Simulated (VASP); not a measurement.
# Ga4P4CO in VASP: single point with PBE+D3(BJ)

Aim: the single point of Ga4P4CO with PBE+D3(BJ).

Program: VASP 6.6.1. These are calculated values, not measurements. Logs are shortened: lines on timing, memory, paths and dates and some standing lists are left out, and cuts for length are marked.

## (1) The cell of the first run

The cell holds a slab with vacuum, 10 atoms: a = 7.762 Å, b = 7.762 Å, c = 18.397 Å, α = 90.00°, β = 90.00°, γ = 120.00°.

## (2) Single point, PBE+D3(BJ)

Contents of INCAR:

```
SYSTEM = Ga4P4CO
ALGO = Normal
DIPOL = 0.5 0.5 0.254
EDIFF = 1E-6
ENCUT = 520
GGA = PE
GGA_COMPAT = .FALSE.
IDIPOL = 3
ISIF = 2
ISMEAR = 0
IVDW = 12
LASPH = .TRUE.
LCHARG = .FALSE.
LDIPOL = .TRUE.
LREAL = .FALSE.
LWAVE = .FALSE.
NBANDS = 52
NELM = 120
NELMDL = -8
PREC = Accurate
SIGMA = 0.05
```

Contents of KPOINTS:

```
k-points
0
G
  6 6 1
  0 0 0
```

Contents of POSCAR:

```
Ga4P4CO
1.0
    7.7624158695      0.0000000000      0.0000000000
   -3.8812079347      6.7224493377      0.0000000000
    0.0000000000      0.0000000000     18.3968054313
Ga P C O
4 4 1 1
Direct
    0.1666666667      0.3333333333      0.2389983113
    0.1666666667      0.8333333333      0.2389983113
    0.6666666667      0.3333333333      0.2389983113
    0.6666666667      0.8333333333      0.2389983113
    0.3333333333      0.1666666667      0.2174290539
    0.3333333333      0.6666666667      0.2174290539
    0.8333333333      0.1666666667      0.2174290539
    0.8333333333      0.6666666667      0.2174290539
    0.7500000000      0.7500000000      0.3308620866
    0.7068609616      0.7931390384      0.3854688210
```

Potentials or basis: VASP PAW PBE potentials, release 64 (Ga_d, P, C, O).

Launch:

```
$ cat potpaw_PBE.64/Ga_d/POTCAR potpaw_PBE.64/P/POTCAR potpaw_PBE.64/C/POTCAR potpaw_PBE.64/O/POTCAR > POTCAR
$ mpirun -np 1 vasp_std > vasp.out
```

OUTCAR:

```text
SYSTEM = Ga4P4CO
   EDIFF = 1E-6
   ENCUT = 520
   GGA = PE
   ISIF = 2
   ISMEAR = 0
   IVDW = 12
   LASPH = .TRUE.
   LREAL = .FALSE.
   NELM = 120
   NELMDL = -8
   PREC = Accurate
 IVDW          = 12

 ion  position               nearest neighbor table
   1  0.167  0.333  0.239-   5 2.28   6 2.28   7 2.28
   2  0.167  0.833  0.239-   6 2.28   5 2.28   8 2.28
   3  0.667  0.333  0.239-   7 2.28   8 2.28   5 2.28
   4  0.667  0.833  0.239-   9 2.03   8 2.28   7 2.28   6 2.28
   5  0.333  0.167  0.217-   1 2.28   2 2.28   3 2.28
   6  0.333  0.667  0.217-   2 2.28   1 2.28   4 2.28
   7  0.833  0.167  0.217-   3 2.28   4 2.28   1 2.28
   8  0.833  0.667  0.217-   4 2.28   3 2.28   2 2.28   9 2.37
   9  0.750  0.750  0.331-  10 1.16   4 2.03   8 2.37
  10  0.707  0.793  0.385-   9 1.16

  LATTYP: Found a hexagonal cell.
 ALAT       =     7.7624158695
 C/A-ratio  =     2.3699845178

  Lattice vectors:

 A1 = (   7.7624158695,   0.0000000000,   0.0000000000)
 A2 = (  -3.8812079347,   6.7224493377,   0.0000000000)
 A3 = (   0.0000000000,   0.0000000000,  18.3968054313)

Analysis of symmetry for initial positions (statically):
=====================================================================
 Subroutine PRICEL returns:
 Original cell was already a primitive cell.

 Routine SETGRP: Setting up the symmetry group for a
 hexagonal supercell.

 Subroutine GETGRP returns: Found  2 space group operations
 (whereof  1 operations were pure point group operations)
 out of a pool of 24 trial point group operations.

The static configuration has the point symmetry C_1 .
 The point group associated with its full space group is C_1h.

Analysis of symmetry for dynamics (positions and initial velocities):
=====================================================================
 Subroutine PRICEL returns:
 Original cell was already a primitive cell.

 Routine SETGRP: Setting up the symmetry group for a
 hexagonal supercell.

 Subroutine GETGRP returns: Found  2 space group operations
 (whereof  1 operations were pure point group operations)
 out of a pool of 24 trial point group operations.

The dynamic configuration has the point symmetry C_1 .
[... 113 lines left out ...]
   TEBEG  =    0.0;   TEEND  =   0.0 temperature during run
   PSTRESS=    0.0 pullay stress
   NELECT =      82.0000    total number of electrons
   NUPDOWN=      -1.0000    fix difference up-down
   EMIN   =  10.00;   EMAX   =-10.00  energy-range for DOS
   EFERMI =   0.00;   METHOD = LEGACY
   ISMEAR =     0;   SIGMA  =   0.05  broadening in eV -4-tet -1-fermi 0-gaus
   EFERMI_NEDOS =   21; number of points for ismear=-14 and -15
   IALGO  =     38    algorithm
   IMIX   =      4    mixing-type and parameters
     AMIX     =   0.40;   BMIX     =  1.00
     AMIX_MAG =   1.60;   BMIX_MAG =  1.00
  volume/ion in A,a.u.               =      96.00       647.83
  Fermi-wavevector in a.u.,A,eV,Ry     =   0.720981  1.362457  7.072494  0.519814
  Thomas-Fermi vector in A             =   1.810572
   LORBIT       =      0    0 simple, 1 ext, 2 COOP (PROOUT), +10 PAW based schemes
   GGA     = PE    functional components
   LHFCALC =     F    Hartree Fock is set to
   AEXX    =    0.0000 exact exchange contribution
   IVDW    =    12    specifies the selected vdW correction
   LEPSILON=     F    determine dielectric tensor
   LRPA    =     F    only Hartree local field effects (RPA)
 non-spin polarized calculation
 Gauss-broadening in eV      SIGMA  =   0.05
  energy-cutoff  :      520.00
  volume of cell :      959.99
 maximum number of plane-waves:     25887
 NGX is ok and might be reduce to    60
   NGX = 29   NGY = 29   NGZ = 69

 dipolmoment           0.000000      0.000000      0.000024 electrons x Angstroem

 number of electron      82.0000011 magnetization

 dipolmoment           0.000000      0.000000     -0.225638 electrons x Angstroem

 Free energy of the ion-electron system (eV)
  ---------------------------------------------------
  ext. energy  EPLUGINS =         0.00000000
  ---------------------------------------------------
  free energy    TOTEN  =       -45.53759925 eV

  energy without entropy =      -45.53601766  energy(sigma->0) =      -45.53680846

 E-fermi :  -2.6403     XC(G=0):  -2.6021

 val. band max:       -2.6470040454   @ k =   0.5000   0.5000   0.0000
 cond. band min:      -2.6340870476   @ k =   0.0000   0.0000   0.0000
 fundamental gap:      0.0129169978
 Fermi energy:        -2.6402669144

 k-point     1 :       0.0000    0.0000    0.0000
  band No.  band energies     occupation
      1     -27.5587      2.00000
      2     -18.1638      2.00000
      3     -18.1337      2.00000
      4     -18.1180      2.00000
      5     -18.0922      2.00000
      6     -18.0700      2.00000
[... 704 lines left out ...]
     51       1.3314      0.00000
     52       1.4503      0.00000

------------------------ aborting loop because EDIFF is reached ----------------------------------------

 vacuum level on the upper side and lower side of the slab       (xc-potential included)        -0.457         0.293

 Edisp (eV)   -1.22318

 E8    (eV) :    -0.5357

  FORCE on cell =-STRESS in cart. coord.  units (eV):
  Direction    XX          YY          ZZ          XY          YZ          ZX
  --------------------------------------------------------------------------------------
  -------------------------------------------------------------------------------------
  Total       2.11074     0.50987     8.72461    -1.38639     1.20308    -2.08379
  in kB       3.52272     0.85095    14.56095    -2.31383     2.00788    -3.47774
  external pressure =        6.31 kB  Pullay stress =        0.00 kB

 VOLUME and BASIS-vectors are now :
 -----------------------------------------------------------------------------
  energy-cutoff  :      520.00
  volume of cell :      959.99
      direct lattice vectors                 reciprocal lattice vectors
     7.762415869  0.000000000  0.000000000     0.128825873  0.074377652  0.000000000
    -3.881207935  6.722449338  0.000000000     0.000000000  0.148755305  0.000000000
     0.000000000  0.000000000 18.396805431     0.000000000  0.000000000  0.054357263

 POSITION                                       TOTAL-FORCE (eV/Angst)
 -----------------------------------------------------------------------------------
      0.00000      2.24082      4.39681        -0.026017      0.015021     -0.027174
     -1.94060      5.60204      4.39681         0.094567     -0.067494     -0.139760
      3.88121      2.24082      4.39681         0.105735     -0.048151     -0.139760
      1.94060      5.60204      4.39681        -0.852603      0.492250     -0.891687
      1.94060      1.12041      4.00000        -0.023890      0.013793     -0.038152
     -0.00000      4.48163      4.00000        -0.100912     -0.152616     -0.170579
      5.82181      1.12041      4.00000         0.081714      0.163701     -0.170579
      3.88121      4.48163      4.00000         2.112236     -1.219500     -1.881819
      2.91091      5.04184      6.08681        -2.468790      1.425357      1.417332
      2.40861      5.33184      7.09139         1.077959     -0.622360      2.042177
 -----------------------------------------------------------------------------------
    total drift:                               -0.000539      0.000310     -0.000210

  FREE ENERGIE OF THE ION-ELECTRON SYSTEM (eV)
  ---------------------------------------------------
  free  energy   TOTEN  =       -46.7607830538 eV

  energy  without entropy=      -46.7592014605  energy(sigma->0) =      -46.75999226

 vacuum level on the upper side and lower side of the slab         1.378         2.150
```

Wall time 58 min (1 thread of Intel Xeon 8259CL, shared host); peak memory 1.3 GiB.

Results:

* Free energy: -46.7608 eV
* Largest force: 3.184 eV/Å
* Band gap on the k mesh: 0.01 eV (least direct gap 0.30 eV)
* Dispersion energy per atom: -0.122 eV

Forces in eV/Å, atoms in the order of the input:
```
Ga  -0.026  0.015 -0.027
Ga   0.095 -0.067 -0.140
Ga   0.106 -0.048 -0.140
Ga  -0.853  0.492 -0.892
P   -0.024  0.014 -0.038
P   -0.101 -0.153 -0.171
P    0.082  0.164 -0.171
P    2.112 -1.220 -1.882
C   -2.469  1.425  1.417
O    1.078 -0.622  2.042
```

Levels at points of the mesh, in eV from the valence-band top:
| k point | band 37 | band 38 | band 39 | band 40 | band 41 | band 42 | band 43 | band 44 | band 45 | band 46 |
| --- | --- | --- | --- | --- | --- | --- | --- | --- | --- | --- |
| (0.00, 0.00, 0.00) | -1.54 | -1.41 | -1.39 | -1.38 | -0.35 | 0.01 | 0.51 | 0.87 | 1.07 | 1.17 |
| (0.50, 0.00, 0.00) | -2.40 | -2.22 | -1.85 | -1.46 | -0.31 | 0.29 | 0.97 | 1.65 | 1.79 | 1.87 |
| (0.50, 0.50, 0.00) | -2.35 | -2.24 | -2.00 | -1.40 | 0.00 | 0.30 | 1.07 | 1.77 | 1.84 | 1.84 |
